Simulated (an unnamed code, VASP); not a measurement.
**Sn: VASP beside the unnamed code**

```
Sn
1.0
    -2.91585    2.91585    1.57474
     2.91585   -2.91585    1.57474
     2.91585    2.91585   -1.57474
Sn
2
Direct
  0.00000 0.00000 0.00000
  0.75000 0.25000 0.50000
```

Change from the starting cell: zz strain of -1 %, crystal datasets.

Alike in both runs: task electric field gradients; functional LDA; k mesh 15 × 15 × 15; occupations fermi-dirac, width 0.05 eV; no spin polarisation.

|  | VASP | unnamed code |
| --- | --- | --- |
| version | VASP 6.6.1 | unnamed code |
| potentials or method | VASP PAW LDA potentials, release 64 (Sn_d), cutoff 400 eV | all-electron PAW with datasets made for the crystal, scalar-relativistic |

```tsv
	VASP	unnamed code	unnamed code less VASP
pressure (GPa)	-1.3	-1.3	+0.02
traceless stress, the component that is largest in VASP (GPa)	-0.36	-0.37	-0.007
size of Vzz on the site where it differs most (V/Å²)	41.2	42.2	+0.95
```

LDA's correlation is that of Perdew and Zunger in VASP and of Perdew and Wang (1992) in the unnamed code. The unnamed code ran all-electron here, and VASP with PAW potentials.

Time and hardware:

|  | VASP | unnamed code |
| --- | --- | --- |
| wall time | not given | 30 s |
| run on | 1 core | 1 thread |
| processor | virtual AMD Turin | Arm Neoverse V2 |
| launch command | `mpirun -np 1 vasp_std > vasp.out` | `dft run input.yaml --threads 1 --pin off --max-ram 3072MiB --backend cpu --events-out ev --progress --plain --runs-dir out` |

Each time is that of a single run on a shared host, so it is rough. A time includes anything else that the run computed. The unnamed code was a development build.
